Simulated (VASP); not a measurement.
# Zn (P6_3/mmc) in VASP: a series of runs

The runs below take Zn through single point, relaxation of cell and atoms, with LDA.

Program: VASP 6.6.1. These are calculated values, not measurements. Logs are shortened: lines on timing, memory, paths and dates and some standing lists are left out, and cuts for length are marked.

### 1 The cell of the first run

The structure is hexagonal, space group P6_3/mmc (No. 194). Conventional cell: a = 2.552 Å, b = 2.552 Å, c = 4.849 Å, α = 90.00°, β = 90.00°, γ = 120.00°. Within 3.4 Å of Zn (site symmetry -6m2) lie 12 Zn at 2.55 to 2.84 Å.

### 2 Single point, LDA

Contents of INCAR:

```
SYSTEM = Zn
PREC = Accurate
ENCUT = 520
EDIFF = 1E-6
ISMEAR = 0
SIGMA = 0.05
LREAL = .FALSE.
LASPH = .TRUE.
NELM = 80
ALGO = Normal
ISIF = 2
LWAVE = .FALSE.
LCHARG = .FALSE.
NBANDS = 19
```

Contents of KPOINTS:

```
Automatic mesh
0
G
  18 18 8
  0 0 0
```

Contents of POSCAR:

```
Zn
1.0
    2.5515602090      0.0000000000      0.0000000000
   -1.2757801045      2.2097159603      0.0000000000
    0.0000000000      0.0000000000      4.8488742933
Zn
2
Direct
    0.3333333333      0.6666666667      0.7500000000
    0.6666666667      0.3333333333      0.2500000000
```

Potentials or basis: VASP PAW LDA potentials, release 64 (Zn).

Command:

```sh
cat potpaw_LDA.64/Zn/POTCAR > POTCAR
mpirun -np 1 vasp_std > vasp.out
```

OUTCAR:

```text
SYSTEM = Zn
   PREC = Accurate
   ENCUT = 520
   EDIFF = 1E-6
   ISMEAR = 0
   LREAL = .FALSE.
   LASPH = .TRUE.
   NELM = 80
   ISIF = 2

 ion  position               nearest neighbor table
   1  0.333  0.667  0.750-   2 2.84   2 2.84   2 2.84   2 2.84   2 2.84   2 2.84
   2  0.667  0.333  0.250-   1 2.84   1 2.84   1 2.84   1 2.84   1 2.84   1 2.84

  LATTYP: Found a hexagonal cell.
 ALAT       =     2.5515602090
 C/A-ratio  =     1.9003566039

  Lattice vectors:

 A1 = (   2.5515602090,   0.0000000000,   0.0000000000)
 A2 = (  -1.2757801045,   2.2097159603,   0.0000000000)
 A3 = (   0.0000000000,   0.0000000000,   4.8488742933)

Analysis of symmetry for initial positions (statically):
=====================================================================
 Subroutine PRICEL returns:
 Original cell was already a primitive cell.

 Routine SETGRP: Setting up the symmetry group for a
 hexagonal supercell.

 Subroutine GETGRP returns: Found 24 space group operations
 (whereof 12 operations were pure point group operations)
 out of a pool of 24 trial point group operations.

The static configuration has the point symmetry D_3d.
 The point group associated with its full space group is D_6h.

Analysis of symmetry for dynamics (positions and initial velocities):
=====================================================================
 Subroutine PRICEL returns:
 Original cell was already a primitive cell.

 Routine SETGRP: Setting up the symmetry group for a
 hexagonal supercell.

 Subroutine GETGRP returns: Found 24 space group operations
 (whereof 12 operations were pure point group operations)
 out of a pool of 24 trial point group operations.

The dynamic configuration has the point symmetry D_3d.
 The point group associated with its full space group is D_6h.

 Subroutine INISYM returns: Found 24 space group operations
 (whereof 12 operations are pure point group operations),
 and found     1 'primitive' translations

----------------------------------------------------------------------------------------

                                     Primitive cell

  volume of cell :      27.3390

  direct lattice vectors                    reciprocal lattice vectors
     2.551560209  0.000000000  0.000000000     0.391917070  0.226273426  0.000000000
    -1.275780104  2.209715960  0.000000000     0.000000000  0.452546851  0.000000000
     0.000000000  0.000000000  4.848874293     0.000000000  0.000000000  0.206233435

  length of vectors
     2.551560209  2.551560209  4.848874293     0.452546851  0.452546851  0.206233435

  position of ions in fractional coordinates (direct lattice)
     0.333333333  0.666666667  0.750000000
     0.666666667  0.333333333  0.250000000

  ion indices of the primitive-cell ions
   primitive index   ion index
                 1           1
                 2           2

----------------------------------------------------------------------------------------

 KPOINTS: Automatic mesh

Automatic generation of k-mesh.
 Grid dimensions read from file:
 generate k-points for:   18   18    8

 Generating k-lattice:

  Cartesian coordinates                     Fractional coordinates (reciprocal lattice)
     0.021773171  0.012570746  0.000000000     0.055555556  0.000000000  0.000000000
     0.000000000  0.025141492  0.000000000     0.000000000  0.055555556  0.000000000
     0.000000000  0.000000000  0.025779179     0.000000000  0.000000000  0.125000000

  Length of vectors
     0.025141492  0.025141492  0.025779179

  Shift w.r.t. Gamma in fractional coordinates (k-lattice)
     0.000000000  0.000000000  0.000000000

 Subroutine IBZKPT returns following result:
 ===========================================

 Found    185 irreducible k-points:

 Following reciprocal coordinates:
            Coordinates               Weight
  0.000000  0.000000  0.000000      1.000000
  0.055556  0.000000  0.000000      6.000000
  0.111111  0.000000  0.000000      6.000000
  0.166667  0.000000  0.000000      6.000000
  0.222222  0.000000  0.000000      6.000000
  0.277778  0.000000  0.000000      6.000000
[... 16 lines left out ...]
  0.333333  0.111111  0.000000     12.000000
  0.388889  0.111111  0.000000     12.000000
 [... further k-points ...]
   k-points           NKPTS =    185   k-points in BZ     NKDIM =    185   number of bands    NBANDS=     19
   number of dos      NEDOS =    301   number of ions     NIONS =      2
   total plane-waves  NPLWV =  14400
   dimension x,y,z NGX =    20 NGY =   20 NGZ =   36
   dimension x,y,z NGXF=    40 NGYF=   40 NGZF=   72
   ions per type =               2
   NGX,Y,Z   is equivalent  to a cutoff of  13.03, 13.03, 12.34 a.u.
   NGXF,Y,Z  is equivalent  to a cutoff of  26.06, 26.06, 24.69 a.u.
 SYSTEM =  Zn
   PREC   = accura    normal or accurate (medium, high low for compatibility)
   ISTART =      0    job   : 0-new  1-cont  2-samecut
   ICHARG =      2    charge: 1-file 2-atom 10-const
   ISPIN  =      1    spin polarized calculation?
   LNONCOLLINEAR =      F non collinear calculations
   LSORBIT =      F    spin-orbit coupling
   LASPH  =      T    aspherical Exc in radial PAW
   ENCUT  =  520.0 eV  38.22 Ry    6.18 a.u.   4.74  4.74  9.02*2*pi/ulx,y,z
   NELM   =     80;   NELMIN=  2; NELMDL= -5     # of ELM steps
   EDIFF  = 0.1E-05   stopping-criterion for ELM
   LREAL  =      F    real-space projection
   EDIFFG = 0.1E-04   stopping-criterion for IOM
   NSW    =      0    number of steps for IOM
   IBRION =     -1    ionic relax: 0-MD 1-quasi-New 2-CG
   NFREE  =      0    steps in history (QN), initial steepest desc. (CG)
   ISIF   =      2    stress and relaxation
   ISYM   =      2    0-nonsym 1-usesym 2-fastsym
   POTIM  = 0.5000    time-step for ionic-motion
   TEBEG  =    0.0;   TEEND  =   0.0 temperature during run
   PSTRESS=    0.0 pullay stress
   NELECT =      24.0000    total number of electrons
   NUPDOWN=      -1.0000    fix difference up-down
   EMIN   =  10.00;   EMAX   =-10.00  energy-range for DOS
   EFERMI =   0.00;   METHOD = LEGACY
   ISMEAR =     0;   SIGMA  =   0.05  broadening in eV -4-tet -1-fermi 0-gaus
   EFERMI_NEDOS =   21; number of points for ismear=-14 and -15
   IALGO  =     38    algorithm
   IMIX   =      4    mixing-type and parameters
     AMIX     =   0.40;   BMIX     =  1.00
     AMIX_MAG =   1.60;   BMIX_MAG =  1.00
  volume/ion in A,a.u.               =      13.67        92.25
  Fermi-wavevector in a.u.,A,eV,Ry     =   1.567536  2.962213 33.431814  2.457169
  Thomas-Fermi vector in A             =   2.669701
   LORBIT       =      0    0 simple, 1 ext, 2 COOP (PROOUT), +10 PAW based schemes
   GGA     = CA    functional components
   LHFCALC =     F    Hartree Fock is set to
   AEXX    =    0.0000 exact exchange contribution
   IVDW    =     0    specifies the selected vdW correction
   LEPSILON=     F    determine dielectric tensor
   LRPA    =     F    only Hartree local field effects (RPA)
 non-spin polarized calculation
 Gauss-broadening in eV      SIGMA  =   0.05
  energy-cutoff  :      520.00
  volume of cell :       27.34
 maximum number of plane-waves:       752
 NGX is ok and might be reduce to    20

 number of electron      23.9999998 magnetization

 Free energy of the ion-electron system (eV)
  ---------------------------------------------------
  ext. energy  EPLUGINS =         0.00000000
  ---------------------------------------------------
  free energy    TOTEN  =        -3.75510873 eV

  energy without entropy =       -3.75452990  energy(sigma->0) =       -3.75481931

 E-fermi :   3.7909     XC(G=0): -12.4588

 val. band max:        3.7784540628   @ k =   0.0556   0.0000   0.2500
 cond. band min:       3.8155343909   @ k =   0.2222   0.2222   0.0000
 fundamental gap:      0.0370803281
 Fermi energy:         3.7909367005

 k-point     1 :       0.0000    0.0000    0.0000
  band No.  band energies     occupation
      1      -7.6054      2.00000
      2      -5.5758      2.00000
      3      -4.6997      2.00000
      4      -4.3893      2.00000
      5      -4.3893      2.00000
      6      -4.3341      2.00000
[... 11 lines left out ...]
     18      24.2671      0.00000
     19      24.6209      0.00000

 k-point     2 :       0.0556    0.0000    0.0000
  band No.  band energies     occupation
      1      -7.5048      2.00000
      2      -5.5252      2.00000
      3      -4.6863      2.00000
      4      -4.4024      2.00000
      5      -4.3623      2.00000
      6      -4.3476      2.00000
[... 11 lines left out ...]
     18      23.3537      0.00000
     19      25.6377      0.00000

 k-point     3 :       0.1111    0.0000    0.0000
  band No.  band energies     occupation
      1      -7.2069      2.00000
      2      -5.3861      2.00000
      3      -4.6536      2.00000
      4      -4.4339      2.00000
      5      -4.3763      2.00000
      6      -4.2839      2.00000
[... 11 lines left out ...]
     18      22.4679      0.00000
     19      24.4366      0.00000

 k-point     4 :       0.1667    0.0000    0.0000
  band No.  band energies     occupation
      1      -6.7277      2.00000
      2      -5.2036      2.00000
      3      -4.6240      2.00000
      4      -4.4748      2.00000
      5      -4.3614      2.00000
      6      -4.2260      2.00000
[... 407 lines left out ...]
     18      18.5931      0.00000
     19      19.6794      0.00000

 k-point    23 :       0.3333    0.1111    0.0000
  band No.  band energies     occupation
      1      -5.1289      2.00000
      2      -5.0418      2.00000
      3      -4.8842      2.00000
      4      -4.3766      2.00000
      5      -4.2755      2.00000
      6      -4.1668      2.00000
[... 11 lines left out ...]
     18      18.0720      0.00000
     19      19.2725      0.00000

 k-point    24 :       0.3889    0.1111    0.0000
  band No.  band energies     occupation
      1      -5.1758      2.00000
      2      -5.0729      2.00000
      3      -4.9378      2.00000
      4      -4.4060      2.00000
      5      -4.2108      2.00000
      6      -4.2077      2.00000
[... 11 lines left out ...]
     18      17.7481      0.00000
     19      19.0170      0.00000

 [... further k-points ...]

------------------------ aborting loop because EDIFF is reached ----------------------------------------

  FORCE on cell =-STRESS in cart. coord.  units (eV):
  Direction    XX          YY          ZZ          XY          YZ          ZX
  --------------------------------------------------------------------------------------
  -------------------------------------------------------------------------------------
  Total        0.1456058      0.1456058      0.0793683     -0.0000000     -0.0000000      0.0000000
  in kB        8.5330857      8.5330857      4.6513024     -0.0000000     -0.0000000      0.0000000
  external PRESSURE =       7.2391579 kB  Pullay stress =       0.0000000 kB

 VOLUME and BASIS-vectors are now :
 -----------------------------------------------------------------------------
  energy-cutoff  :      520.00
  volume of cell :       27.34
      direct lattice vectors                 reciprocal lattice vectors
     2.551560209  0.000000000  0.000000000     0.391917070  0.226273426  0.000000000
    -1.275780104  2.209715960  0.000000000     0.000000000  0.452546851  0.000000000
     0.000000000  0.000000000  4.848874293     0.000000000  0.000000000  0.206233435

 POSITION                                       TOTAL-FORCE (eV/Angst)
 -----------------------------------------------------------------------------------
     -0.00000      1.47314      3.63666         0.000000     -0.000000      0.000000
      1.27578      0.73657      1.21222        -0.000000      0.000000      0.000000
 -----------------------------------------------------------------------------------
    total drift:                               -0.000000      0.000000      0.000000

  FREE ENERGIE OF THE ION-ELECTRON SYSTEM (eV)
  ---------------------------------------------------
  free  energy   TOTEN  =        -3.7551087302 eV

  energy  without entropy=       -3.7545298994  energy(sigma->0) =       -3.75481931
```

Run time: 39 s. Hardware: 1 thread of Intel Xeon Platinum 8488C (Sapphire Rapids), shared host; peak memory 0.18 GiB.

Results:

| Property | Result |
| --- | --- |
| Free energy | -3.7551 eV |
| Pressure | 0.7 GPa |
| Band gap on the k mesh | zero (bands 12 and 13 overlap by 5.07 eV) |

Levels at points of the mesh, in eV from the Fermi level:
```tsv
k point	band 8	band 9	band 10	band 11	band 12	band 13	band 14	band 15	band 16	band 17
(0.00, 0.00, 0.00)	-7.67	-7.67	-7.45	-7.45	-4.37	-3.38	13.59	17.67	19.16	19.16
(0.50, 0.00, 0.00)	-7.48	-7.22	-7.20	-3.19	-2.24	2.60	3.55	4.46	5.90	11.02
(0.00, 0.00, 0.50)	-8.17	-7.54	-7.54	-7.54	-7.54	4.35	4.35	20.53	20.53	20.53
(0.50, 0.00, 0.50)	-7.50	-7.20	-7.20	-2.25	-2.25	0.33	0.33	10.37	10.37	12.93
```

### 3 Single point, LDA

Contents of INCAR:

```
  PREC = Accurate
  ENCUT = 520
  EDIFF = 1E-6
  ISMEAR = 0
  SIGMA = 0.05
  LREAL = False
  LASPH = True
  NELM = 100
  ALGO = Normal
  ISIF = 2
  LWAVE = False
  LCHARG = True
  GGA = CA
  LELF = True
  LVHAR = True
  NBANDS = 19
```

Contents of KPOINTS:

```
Automatic mesh
0
Gamma
  18 18 10
```

POSCAR is that of step 2.

Potentials or basis: VASP PAW LDA potentials, release 64 (Zn).

Command:

```sh
cat potpaw_LDA.64/Zn/POTCAR > POTCAR
mpirun -np 1 vasp_std > vasp.out
```

Wall time 48 s (1 thread of Intel Xeon Platinum 8488C (Sapphire Rapids), shared host); peak memory 0.2 GiB.

The run converged. Its results:

```yaml
Free_energy: -3.7588 eV
Pressure: 0.7 GPa
Band_gap_on_the_k_mesh: zero (bands 12 and 13 overlap by 5.07 eV)
```

Stress tensor (GPa, compression positive):
```
0.89 0.00 0.00
0.00 0.89 0.00
0.00 0.00 0.37
```

Levels at points of the mesh, in eV from the Fermi level:
```tsv
k point	band 9	band 10	band 11	band 12	band 13	band 14	band 15	band 16
(0.00, 0.00, 0.00)	-7.55	-7.32	-7.32	-4.24	-3.25	13.72	17.80	19.29
(0.50, 0.00, 0.00)	-7.08	-7.06	-3.06	-2.11	2.73	3.68	4.60	6.03
(0.00, 0.00, 0.50)	-7.42	-7.42	-7.42	-7.42	4.48	4.48	20.66	20.66
(0.50, 0.00, 0.50)	-7.07	-7.07	-2.12	-2.12	0.46	0.46	10.50	10.50
```

(Continued in part 2 of 2.)

The gap in the log of VASP goes by the Fermi energy; the results here count the filled bands.